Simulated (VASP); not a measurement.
Wanted: the native input for a VASP 6.6.1 run.

```
Task                   : single point
Functional             : r2SCAN
Potentials or basis    : VASP PAW PBE potentials, release 64 (Cu)
Cutoff                 : 520 eV
k mesh                 : 24 × 24 × 12
Occupations            : gaussian, width 0.15 eV
Spin                   : no spin polarisation
Dipole correction      : no
Further INCAR settings : ALGO = Normal; EDIFF = 1e-06; NBANDS = 18
```

The system is Cu.

```
CELL_PARAMETERS angstrom
2.53410 0.00000 0.00000
-1.26705 2.15070 0.00000
0.00000 0.00000 4.11257
ATOMIC_POSITIONS crystal
Cu 0.33333 0.66667 0.25000
Cu 0.66667 0.33333 0.75000
```

This cell differs from its parent crystal: strain -0.0200 x Voigt [0, 1, 0, 0, 0, 0].

One way to write it, as run:

POSCAR

```
Cu
1.0
    2.5340966698      0.0000000000      0.0000000000
   -1.2670483349      2.1507002499      0.0000000000
    0.0000000000      0.0000000000      4.1125710000
Cu
2
Direct
    0.3333333333      0.6666666667      0.2500000000
    0.6666666667      0.3333333333      0.7500000000
```

INCAR.step1

```
SYSTEM = Cu
  PREC = Accurate
  ENCUT = 520
  ISMEAR = 0
  SIGMA = 0.15
  LREAL = .False.
  LASPH = .True.
  NELM = 100
  NBANDS = 18
  GGA = PE
  ALGO = Normal
  EDIFF = 1E-4
  LWAVE = .True.
  LCHARG = .False.
```

INCAR.step2

```
SYSTEM = Cu
  PREC = Accurate
  ENCUT = 520
  EDIFF = 1E-6
  ISMEAR = 0
  SIGMA = 0.15
  LREAL = .False.
  LASPH = .True.
  NELM = 100
  ALGO = Normal
  ISIF = 2
  LWAVE = .False.
  LCHARG = .False.
  METAGGA = R2SCAN
  LMIXTAU = .True.
  NBANDS = 18
  ISTART = 1
```

KPOINTS

```
regular mesh
0
Gamma
  24 24 12
  0 0 0
```

Potentials or basis: VASP PAW PBE potentials, release 64 (Cu).

Launch:

```console
$ cat potpaw_PBE.64/Cu/POTCAR > POTCAR
$ cp INCAR.step1 INCAR
$ mpirun -np 1 vasp_std > vasp.out
$ cp INCAR.step2 INCAR
$ mpirun -np 1 vasp_std > vasp.out
```

Results of the run:

The pressure is 4.5 GPa and the largest force is 0.037 eV/Å. The band gap on the k mesh is zero (bands 11 and 12 overlap by 6.48 eV).

Caveat: the cell differs from its parent crystal (strain -0.0200 x Voigt [0, 1, 0, 0, 0, 0]); the cell stands under pressure; the PAW data sets were made with another functional, which shifts forces and pressure a little.

Run time: 31 min on 1 thread of AMD EPYC 7R13, on a shared host, peak memory 0.45 GiB.
